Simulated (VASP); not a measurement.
# Sn2GeO2 (P-3m1) in VASP: single point with PBE

Aim: the single point of Sn2GeO2 with PBE.

Everything below comes from runs of VASP 6.6.1. Logs are shortened: lines on timing, memory, paths and dates and some standing lists are left out, and cuts for length are marked.

**1. The cell of the first run**

The structure is trigonal, space group P-3m1 (No. 164). Conventional cell: a = 3.123 Å, b = 3.123 Å, c = 11.160 Å, α = 90.00°, β = 90.00°, γ = 120.00°. Sn (site symmetry 3m) has 9 Sn at 3.12 to 3.19 Å and 3 O at 3.80 Å within 4.1 Å. Ge (site symmetry -3m) has 6 O at 2.02 Å within 2.7 Å. Within 2.7 Å of O (site symmetry 3m) lie 3 Ge at 2.02 Å and 3 O at 2.57 Å.

**2. Single point, PBE**

Input file INCAR:

```
ALGO = Normal ; EDIFF = 1E-6
ENCUT = 600 ; GGA = PE
GGA_COMPAT = F ; ISIF = 2
ISMEAR = 0 ; LASPH = T
LCHARG = F ; LREAL = F
LWAVE = F ; NBANDS = 35
NELM = 120 ; PREC = Accurate
SIGMA = 0.1
```

Input file KPOINTS:

```
k-points
0
Gamma
  6 6 2
```

Input file POSCAR:

```
Sn2GeO2
1.0
    3.1231378704      0.0000000000      0.0000000000
   -1.5615689352      2.7047167353      0.0000000000
    0.0000000000      0.0000000000     11.1599185441
Sn Ge O
2 1 2
Direct
    0.6666666667      0.3333333333      0.3820223114
    0.3333333333      0.6666666667      0.6179776886
    0.0000000000      0.0000000000      0.0000000000
    0.6666666667      0.3333333333      0.9178948208
    0.3333333333      0.6666666667      0.0821051792
```

Potentials or basis: VASP PAW PBE potentials, release 64 (Sn_d, Ge_d, O).

The run is started by

```console
cat potpaw_PBE.64/Sn_d/POTCAR potpaw_PBE.64/Ge_d/POTCAR potpaw_PBE.64/O/POTCAR > POTCAR
mpirun -np 1 vasp_std > vasp.out
```

OUTCAR:

```text
EDIFF = 1E-6
   ENCUT = 600
   GGA = PE
   ISIF = 2
   ISMEAR = 0
   LASPH = T
   LREAL = F
   NELM = 120
   PREC = Accurate

 ion  position               nearest neighbor table
   1  0.667  0.333  0.382-   2 3.19   2 3.19   2 3.19
   2  0.333  0.667  0.618-   1 3.19   1 3.19   1 3.19
   3  0.000  0.000  0.000-   4 2.02   5 2.02   4 2.02   5 2.02   4 2.02   5 2.02
   4  0.667  0.333  0.918-   3 2.02   3 2.02   3 2.02
   5  0.333  0.667  0.082-   3 2.02   3 2.02   3 2.02

  LATTYP: Found a hexagonal cell.
 ALAT       =     3.1231378704
 C/A-ratio  =     3.5733031993

  Lattice vectors:

 A1 = (   3.1231378704,   0.0000000000,   0.0000000000)
 A2 = (  -1.5615689352,   2.7047167353,   0.0000000000)
 A3 = (   0.0000000000,   0.0000000000,  11.1599185441)

Analysis of symmetry for initial positions (statically):
=====================================================================
 Subroutine PRICEL returns:
 Original cell was already a primitive cell.

 Routine SETGRP: Setting up the symmetry group for a
 hexagonal supercell.

 Subroutine GETGRP returns: Found 12 space group operations
 (whereof 12 operations were pure point group operations)
 out of a pool of 24 trial point group operations.

The static configuration has the point symmetry D_3d.

Analysis of symmetry for dynamics (positions and initial velocities):
=====================================================================
 Subroutine PRICEL returns:
 Original cell was already a primitive cell.

 Routine SETGRP: Setting up the symmetry group for a
 hexagonal supercell.

 Subroutine GETGRP returns: Found 12 space group operations
 (whereof 12 operations were pure point group operations)
 out of a pool of 24 trial point group operations.

The dynamic configuration has the point symmetry D_3d.

 Subroutine INISYM returns: Found 12 space group operations
 (whereof 12 operations are pure point group operations),
 and found     1 'primitive' translations

----------------------------------------------------------------------------------------

                                     Primitive cell

  volume of cell :      94.2701

  direct lattice vectors                    reciprocal lattice vectors
     3.123137870  0.000000000  0.000000000     0.320190796  0.184862242  0.000000000
    -1.561568935  2.704716735  0.000000000     0.000000000  0.369724484  0.000000000
     0.000000000  0.000000000 11.159918544     0.000000000  0.000000000  0.089606389

  length of vectors
     3.123137870  3.123137870 11.159918544     0.369724484  0.369724484  0.089606389

  position of ions in fractional coordinates (direct lattice)
     0.666666667  0.333333333  0.382022311
     0.333333333  0.666666667  0.617977689
     0.000000000  0.000000000  0.000000000
     0.666666667  0.333333333  0.917894821
     0.333333333  0.666666667  0.082105179

  ion indices of the primitive-cell ions
   primitive index   ion index
                 1           1
                 2           2
                 3           3
                 4           4
                 5           5

----------------------------------------------------------------------------------------

 KPOINTS: k-points

Automatic generation of k-mesh.
 Grid dimensions read from file:
 generate k-points for:    6    6    2

 Generating k-lattice:

  Cartesian coordinates                     Fractional coordinates (reciprocal lattice)
     0.053365133  0.030810374  0.000000000     0.166666667  0.000000000  0.000000000
     0.000000000  0.061620747  0.000000000     0.000000000  0.166666667  0.000000000
     0.000000000  0.000000000  0.044803194     0.000000000  0.000000000  0.500000000

  Length of vectors
     0.061620747  0.061620747  0.044803194

  Shift w.r.t. Gamma in fractional coordinates (k-lattice)
     0.000000000  0.000000000  0.000000000

 Subroutine IBZKPT returns following result:
 ===========================================

 Found     14 irreducible k-points:

 Following reciprocal coordinates:
            Coordinates               Weight
  0.000000  0.000000  0.000000      1.000000
  0.166667  0.000000  0.000000      6.000000
  0.333333  0.000000  0.000000      6.000000
  0.500000  0.000000  0.000000      3.000000
  0.166667  0.166667  0.000000      6.000000
  0.333333  0.166667  0.000000     12.000000
  0.333333  0.333333  0.000000      2.000000
  0.000000  0.000000  0.500000      1.000000
  0.166667  0.000000  0.500000      6.000000
  0.333333  0.000000  0.500000      6.000000
  0.500000  0.000000  0.500000      3.000000
  0.166667  0.166667  0.500000      6.000000
  0.333333  0.166667  0.500000     12.000000
  0.333333  0.333333  0.500000      2.000000
   k-points           NKPTS =     14   k-points in BZ     NKDIM =     14   number of bands    NBANDS=     35
   number of dos      NEDOS =    301   number of ions     NIONS =      5
   total plane-waves  NPLWV =  70560
   dimension x,y,z NGX =    28 NGY =   28 NGZ =   90
   dimension x,y,z NGXF=    56 NGYF=   56 NGZF=  180
   ions per type =               2   1   2
   NGX,Y,Z   is equivalent  to a cutoff of  14.90, 14.90, 13.41 a.u.
   NGXF,Y,Z  is equivalent  to a cutoff of  29.81, 29.81, 26.81 a.u.
 SYSTEM =  unknown system
   PREC   = accura    normal or accurate (medium, high low for compatibility)
   ISTART =      0    job   : 0-new  1-cont  2-samecut
   ICHARG =      2    charge: 1-file 2-atom 10-const
   ISPIN  =      1    spin polarized calculation?
   LNONCOLLINEAR =      F non collinear calculations
   LSORBIT =      F    spin-orbit coupling
   LASPH  =      T    aspherical Exc in radial PAW
   ENCUT  =  600.0 eV  44.10 Ry    6.64 a.u.   6.24  6.24 22.29*2*pi/ulx,y,z
   NELM   =    120;   NELMIN=  2; NELMDL= -5     # of ELM steps
   EDIFF  = 0.1E-05   stopping-criterion for ELM
   LREAL  =      F    real-space projection
   EDIFFG = 0.1E-04   stopping-criterion for IOM
   NSW    =      0    number of steps for IOM
   IBRION =     -1    ionic relax: 0-MD 1-quasi-New 2-CG
   NFREE  =      0    steps in history (QN), initial steepest desc. (CG)
   ISIF   =      2    stress and relaxation
   ISYM   =      2    0-nonsym 1-usesym 2-fastsym
   POTIM  = 0.5000    time-step for ionic-motion
   TEBEG  =    0.0;   TEEND  =   0.0 temperature during run
   PSTRESS=    0.0 pullay stress
   NELECT =      54.0000    total number of electrons
   NUPDOWN=      -1.0000    fix difference up-down
   EMIN   =  10.00;   EMAX   =-10.00  energy-range for DOS
   EFERMI =   0.00;   METHOD = LEGACY
   ISMEAR =     0;   SIGMA  =   0.10  broadening in eV -4-tet -1-fermi 0-gaus
   EFERMI_NEDOS =   21; number of points for ismear=-14 and -15
   IALGO  =     38    algorithm
   IMIX   =      4    mixing-type and parameters
     AMIX     =   0.40;   BMIX     =  1.00
     AMIX_MAG =   1.60;   BMIX_MAG =  1.00
  volume/ion in A,a.u.               =      18.85       127.23
  Fermi-wavevector in a.u.,A,eV,Ry     =   1.359611  2.569293 25.150952  1.848543
  Thomas-Fermi vector in A             =   2.486344
   LORBIT       =      0    0 simple, 1 ext, 2 COOP (PROOUT), +10 PAW based schemes
   GGA     = PE    functional components
   LHFCALC =     F    Hartree Fock is set to
   AEXX    =    0.0000 exact exchange contribution
   IVDW    =     0    specifies the selected vdW correction
   LEPSILON=     F    determine dielectric tensor
   LRPA    =     F    only Hartree local field effects (RPA)
 non-spin polarized calculation
 Gauss-broadening in eV      SIGMA  =   0.10
  energy-cutoff  :      600.00
  volume of cell :       94.27
 maximum number of plane-waves:      3165
 NGX is ok and might be reduce to    28

 number of electron      54.0000000 magnetization

 Free energy of the ion-electron system (eV)
  ---------------------------------------------------
  ext. energy  EPLUGINS =         0.00000000
  ---------------------------------------------------
  free energy    TOTEN  =       -25.67293374 eV

  energy without entropy =      -25.64986243  energy(sigma->0) =      -25.66139809

 E-fermi :   6.7187     XC(G=0): -10.0755

 val. band max:        6.7163163512   @ k =   0.3333   0.1667   0.5000
 cond. band min:       6.7223948749   @ k =   0.3333   0.1667   0.0000
 fundamental gap:      0.0060785237
 Fermi energy:         6.7187476276

 k-point     1 :       0.0000    0.0000    0.0000
  band No.  band energies     occupation
      1     -19.7735      2.00000
      2     -19.7153      2.00000
      3     -19.7153      2.00000
      4     -19.6627      2.00000
      5     -19.6627      2.00000
      6     -15.2823      2.00000
[... 27 lines left out ...]
     34      14.7486      0.00000
     35      16.0105      0.00000

 k-point     2 :       0.1667    0.0000    0.0000
  band No.  band energies     occupation
      1     -19.7664      2.00000
      2     -19.7443      2.00000
      3     -19.7095      2.00000
      4     -19.6675      2.00000
      5     -19.6524      2.00000
      6     -15.2957      2.00000
[... 27 lines left out ...]
     34      14.2025      0.00000
     35      14.8859      0.00000

 k-point     3 :       0.3333    0.0000    0.0000
  band No.  band energies     occupation
      1     -19.8450      2.00000
      2     -19.7187      2.00000
      3     -19.7080      2.00000
      4     -19.6698      2.00000
      5     -19.6213      2.00000
      6     -15.3564      2.00000
[... 27 lines left out ...]
     34      13.3323      0.00000
     35      13.7103      0.00000
[... 343 lines left out ...]
 k-point    13 :       0.3333    0.1667    0.5000
  band No.  band energies     occupation
      1     -19.8499      2.00000
      2     -19.7363      2.00000
      3     -19.7038      2.00000
      4     -19.6670      2.00000
      5     -19.6221      2.00000
      6     -15.3070      2.00000
[... 27 lines left out ...]
     34      13.1889      0.00000
     35      14.2265      0.00000

 k-point    14 :       0.3333    0.3333    0.5000
  band No.  band energies     occupation
      1     -19.7974      2.00000
      2     -19.7974      2.00000
      3     -19.6916      2.00000
      4     -19.6520      2.00000
      5     -19.6520      2.00000
      6     -15.2515      2.00000
[... 27 lines left out ...]
     34      13.3881      0.00000
     35      14.6001      0.00000

------------------------ aborting loop because EDIFF is reached ----------------------------------------

  FORCE on cell =-STRESS in cart. coord.  units (eV):
  Direction    XX          YY          ZZ          XY          YZ          ZX
  --------------------------------------------------------------------------------------
  -------------------------------------------------------------------------------------
  Total       -0.9007078     -0.9007078      2.2504002      0.0000000      0.0000000      0.0000000
  in kB      -15.3080742    -15.3080742     38.2469108      0.0000000      0.0000000      0.0000000
  external PRESSURE =       2.5435875 kB  Pullay stress =       0.0000000 kB

 VOLUME and BASIS-vectors are now :
 -----------------------------------------------------------------------------
  energy-cutoff  :      600.00
  volume of cell :       94.27
      direct lattice vectors                 reciprocal lattice vectors
     3.123137870  0.000000000  0.000000000     0.320190796  0.184862242  0.000000000
    -1.561568935  2.704716735  0.000000000     0.000000000  0.369724484  0.000000000
     0.000000000  0.000000000 11.159918544     0.000000000  0.000000000  0.089606389

 POSITION                                       TOTAL-FORCE (eV/Angst)
 -----------------------------------------------------------------------------------
      1.56157      0.90157      4.26334         0.000000      0.000000     -0.745221
     -0.00000      1.80314      6.89658        -0.000000     -0.000000      0.745221
      0.00000      0.00000      0.00000         0.000000      0.000000      0.000000
      1.56157      0.90157     10.24363         0.000000     -0.000000     -0.121194
     -0.00000      1.80314      0.91629         0.000000      0.000000      0.121194
 -----------------------------------------------------------------------------------
    total drift:                               -0.000000      0.000000      0.000000

  FREE ENERGIE OF THE ION-ELECTRON SYSTEM (eV)
  ---------------------------------------------------
  free  energy   TOTEN  =       -25.6729337412 eV

  energy  without entropy=      -25.6498624319  energy(sigma->0) =      -25.66139809
```

Wall time 98 s (1 thread of Intel Xeon 8481C, shared host); peak memory 0.27 GiB.

What came out:

```yaml
Free_energy: -25.6729 eV
Pressure: 0.3 GPa
Largest_force: 0.745 eV/Å
Band_gap_on_the_k_mesh: zero (bands 27 and 28 overlap by 2.56 eV)
```

Forces in eV/Å, atoms in the order of the input:
```
Sn   0.000  0.000 -0.745
Sn   0.000  0.000  0.745
Ge   0.000  0.000  0.000
O    0.000  0.000 -0.121
O    0.000  0.000  0.121
```

Caveat: the k points lie up to 0.39 Å⁻¹ apart, too coarse for converged energies and pressures of a metal; spin-orbit coupling is left out, which moves the levels of the heavy elements.
